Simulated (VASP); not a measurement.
# Bi4Te (P-43m) in VASP: further runs

Bi4Te is run at these levels: PBE; tasks: single point.

All numbers are computed with VASP 6.6.1; they aren't measurements. Logs are shortened: lines on timing, memory, paths and dates and some standing lists are left out, and cuts for length are marked.

**1. The cell of the first run**

The structure is cubic, space group P-43m (No. 215). The conventional cell has a = 5.576 Å, b = 5.576 Å, c = 5.576 Å, α = 90.00°, β = 90.00°, γ = 90.00°. Within 3.2 Å of Bi (site symmetry 3m) lie 1 Te at 2.41 Å. Te (site symmetry -43m) has 4 Bi at 2.41 Å within 3.2 Å.

The cell was generated, and may not be a known phase.

**2. Single point, PBE**

INCAR reads:

```
SYSTEM = Bi4Te
PREC = Accurate
ENCUT = 520
EDIFF = 1E-6
ISMEAR = 0
SIGMA = 0.1
LREAL = .FALSE.
LASPH = .TRUE.
NELM = 60
ALGO = Normal
ISIF = 2
LWAVE = .FALSE.
LCHARG = .FALSE.
GGA = PE
NBANDS = 41
```

KPOINTS reads:

```
Automatic mesh
0
G
  4 4 4
  0 0 0
```

POSCAR reads:

```
Bi4Te
1.0
    5.5755016500      0.0000000000      0.0000000000
    0.0000000000      5.5755016500      0.0000000000
    0.0000000000      0.0000000000      5.5755016500
Bi Te
4 1
Direct
    0.2500000000      0.2500000000      0.2500000000
    0.7500000000      0.7500000000      0.2500000000
    0.2500000000      0.7500000000      0.7500000000
    0.7500000000      0.2500000000      0.7500000000
    0.0000000000      0.0000000000      0.0000000000
```

Potentials or basis: VASP PAW PBE potentials, release 64 (Bi_d, Te).

The run is started by

```bash
$ cat potpaw_PBE.64/Bi_d/POTCAR potpaw_PBE.64/Te/POTCAR > POTCAR
$ mpirun -np 1 vasp_std > vasp.out
```

OUTCAR:

```text
SYSTEM = Bi4Te
   PREC = Accurate
   ENCUT = 520
   EDIFF = 1E-6
   ISMEAR = 0
   LREAL = .FALSE.
   LASPH = .TRUE.
   NELM = 60
   ISIF = 2
   GGA = PE

 ion  position               nearest neighbor table
   1  0.250  0.250  0.250-   5 2.41
   2  0.750  0.750  0.250-   5 2.41
   3  0.250  0.750  0.750-   5 2.41
   4  0.750  0.250  0.750-   5 2.41
   5  0.000  0.000  0.000-   1 2.41   2 2.41   3 2.41   4 2.41

  LATTYP: Found a simple cubic cell.
 ALAT       =     5.5755016500

  Lattice vectors:

 A1 = (   5.5755016500,   0.0000000000,   0.0000000000)
 A2 = (   0.0000000000,   5.5755016500,   0.0000000000)
 A3 = (   0.0000000000,   0.0000000000,   5.5755016500)

Analysis of symmetry for initial positions (statically):
=====================================================================
 Subroutine PRICEL returns:
 Original cell was already a primitive cell.

 Routine SETGRP: Setting up the symmetry group for a
 simple cubic supercell.

 Subroutine GETGRP returns: Found 24 space group operations
 (whereof 24 operations were pure point group operations)
 out of a pool of 48 trial point group operations.

The static configuration has the point symmetry T_d .

Analysis of symmetry for dynamics (positions and initial velocities):
=====================================================================
 Subroutine PRICEL returns:
 Original cell was already a primitive cell.

 Routine SETGRP: Setting up the symmetry group for a
 simple cubic supercell.

 Subroutine GETGRP returns: Found 24 space group operations
 (whereof 24 operations were pure point group operations)
 out of a pool of 48 trial point group operations.

The dynamic configuration has the point symmetry T_d .

 Subroutine INISYM returns: Found 24 space group operations
 (whereof 24 operations are pure point group operations),
 and found     1 'primitive' translations

----------------------------------------------------------------------------------------

                                     Primitive cell

  volume of cell :     173.3213

  direct lattice vectors                    reciprocal lattice vectors
     5.575501650  0.000000000  0.000000000     0.179356058  0.000000000  0.000000000
     0.000000000  5.575501650  0.000000000     0.000000000  0.179356058  0.000000000
     0.000000000  0.000000000  5.575501650     0.000000000  0.000000000  0.179356058
[... 74 lines left out ...]
   NELM   =     60;   NELMIN=  2; NELMDL= -5     # of ELM steps
   EDIFF  = 0.1E-05   stopping-criterion for ELM
   LREAL  =      F    real-space projection
   EDIFFG = 0.1E-04   stopping-criterion for IOM
   NSW    =      0    number of steps for IOM
   IBRION =     -1    ionic relax: 0-MD 1-quasi-New 2-CG
   NFREE  =      0    steps in history (QN), initial steepest desc. (CG)
   ISIF   =      2    stress and relaxation
   ISYM   =      2    0-nonsym 1-usesym 2-fastsym
   POTIM  = 0.5000    time-step for ionic-motion
   TEBEG  =    0.0;   TEEND  =   0.0 temperature during run
   PSTRESS=    0.0 pullay stress
   NELECT =      66.0000    total number of electrons
   NUPDOWN=      -1.0000    fix difference up-down
   EMIN   =  10.00;   EMAX   =-10.00  energy-range for DOS
   EFERMI =   0.00;   METHOD = LEGACY
   ISMEAR =     0;   SIGMA  =   0.10  broadening in eV -4-tet -1-fermi 0-gaus
   EFERMI_NEDOS =   21; number of points for ismear=-14 and -15
   IALGO  =     38    algorithm
   IMIX   =      4    mixing-type and parameters
     AMIX     =   0.40;   BMIX     =  1.00
     AMIX_MAG =   1.60;   BMIX_MAG =  1.00
  volume/ion in A,a.u.               =      34.66       233.93
  Fermi-wavevector in a.u.,A,eV,Ry     =   1.186603  2.242355 19.157374  1.408027
  Thomas-Fermi vector in A             =   2.322772
   LORBIT       =      0    0 simple, 1 ext, 2 COOP (PROOUT), +10 PAW based schemes
   GGA     = PE    functional components
   LHFCALC =     F    Hartree Fock is set to
   AEXX    =    0.0000 exact exchange contribution
   IVDW    =     0    specifies the selected vdW correction
   LEPSILON=     F    determine dielectric tensor
   LRPA    =     F    only Hartree local field effects (RPA)
 non-spin polarized calculation
 Gauss-broadening in eV      SIGMA  =   0.10
  energy-cutoff  :      520.00
  volume of cell :      173.32
 maximum number of plane-waves:      4700
 NGX is ok and might be reduce to    42

 number of electron      66.0000054 magnetization

 Free energy of the ion-electron system (eV)
  ---------------------------------------------------
  ext. energy  EPLUGINS =         0.00000000
  ---------------------------------------------------
  free energy    TOTEN  =       -10.16283697 eV

  energy without entropy =      -10.14097452  energy(sigma->0) =      -10.15190575

 E-fermi :   6.6234     XC(G=0):  -9.4190

 val. band max:        6.5935762873   @ k =   0.2500   0.0000   0.0000
 cond. band min:       6.6247508702   @ k =   0.2500   0.2500   0.0000
 fundamental gap:      0.0311745829
 Fermi energy:         6.6233604184

 k-point     1 :       0.0000    0.0000    0.0000
  band No.  band energies     occupation
      1     -17.0187      2.00000
      2     -16.7664      2.00000
      3     -16.7664      2.00000
      4     -16.7664      2.00000
      5     -16.5666      2.00000
      6     -16.5666      2.00000
[... 429 lines left out ...]
     40      10.0314      0.00000
     41      11.9204      0.00000

------------------------ aborting loop because EDIFF is reached ----------------------------------------

  FORCE on cell =-STRESS in cart. coord.  units (eV):
  Direction    XX          YY          ZZ          XY          YZ          ZX
  --------------------------------------------------------------------------------------
  -------------------------------------------------------------------------------------
  Total       22.0751629     22.0751629     22.0751629     -0.0000000     -0.0000000     -0.0000000
  in kB      204.0622420    204.0622420    204.0622420     -0.0000000     -0.0000000     -0.0000000
  external PRESSURE =     204.0622420 kB  Pullay stress =       0.0000000 kB

 VOLUME and BASIS-vectors are now :
 -----------------------------------------------------------------------------
  energy-cutoff  :      520.00
  volume of cell :      173.32
      direct lattice vectors                 reciprocal lattice vectors
     5.575501650  0.000000000  0.000000000     0.179356058  0.000000000  0.000000000
     0.000000000  5.575501650  0.000000000     0.000000000  0.179356058  0.000000000
     0.000000000  0.000000000  5.575501650     0.000000000  0.000000000  0.179356058

 POSITION                                       TOTAL-FORCE (eV/Angst)
 -----------------------------------------------------------------------------------
      1.39388      1.39388      1.39388         4.751469      4.751469      4.751469
      4.18163      4.18163      1.39388        -4.751469     -4.751469      4.751469
      1.39388      4.18163      4.18163         4.751469     -4.751469     -4.751469
      4.18163      1.39388      4.18163        -4.751469      4.751469     -4.751469
      0.00000      0.00000      0.00000         0.000000      0.000000      0.000000
 -----------------------------------------------------------------------------------
    total drift:                                0.000000      0.000000     -0.000000

  FREE ENERGIE OF THE ION-ELECTRON SYSTEM (eV)
  ---------------------------------------------------
  free  energy   TOTEN  =       -10.1628369678 eV

  energy  without entropy=      -10.1409745239  energy(sigma->0) =      -10.15190575
```

OSZICAR:

```text
N       E                     dE             d eps       ncg     rms          rms(c)
DAV:   1     0.773559933891E+03    0.77356E+03   -0.33030E+04   820   0.182E+03
DAV:   2     0.783903151140E+02   -0.69517E+03   -0.67983E+03   828   0.512E+02
DAV:   3    -0.597058834437E+01   -0.84361E+02   -0.82123E+02   970   0.196E+02
DAV:   4    -0.100747886029E+02   -0.41042E+01   -0.40776E+01   951   0.456E+01
DAV:   5    -0.102869302577E+02   -0.21214E+00   -0.21210E+00  1191   0.957E+00    0.131E+01
DAV:   6    -0.102026085270E+02    0.84322E-01   -0.71351E-02  1107   0.173E+00    0.803E+00
DAV:   7    -0.101630693107E+02    0.39539E-01   -0.69993E-02  1127   0.156E+00    0.336E-01
DAV:   8    -0.101627173589E+02    0.35195E-03   -0.79279E-03   934   0.481E-01    0.165E-01
DAV:   9    -0.101628354787E+02   -0.11812E-03   -0.68421E-04   999   0.143E-01    0.524E-02
DAV:  10    -0.101628353154E+02    0.16333E-06   -0.56285E-05  1110   0.541E-02    0.139E-02
DAV:  11    -0.101628372735E+02   -0.19581E-05   -0.37769E-06   766   0.139E-02    0.888E-03
DAV:  12    -0.101628369678E+02    0.30572E-06   -0.60720E-07   493   0.421E-03
   1 F= -.10162837E+02 E0= -.10151906E+02  d E =-.218624E-01
```

It took 48 s on 1 thread of Intel Xeon Platinum 8488C (Sapphire Rapids), shared host; peak memory 0.27 GiB.

What came out:

* Free energy: -10.1628 eV
* Pressure: 20.4 GPa
* Band gap on the k mesh: zero (bands 33 and 34 overlap by 1.19 eV)

Caveat: the cell stands under pressure; spin-orbit coupling is left out, which moves the levels of the heavy elements.

(Part 1 of 2 ends here.)

The gap in the log of VASP goes by the Fermi energy; the results here count the filled bands.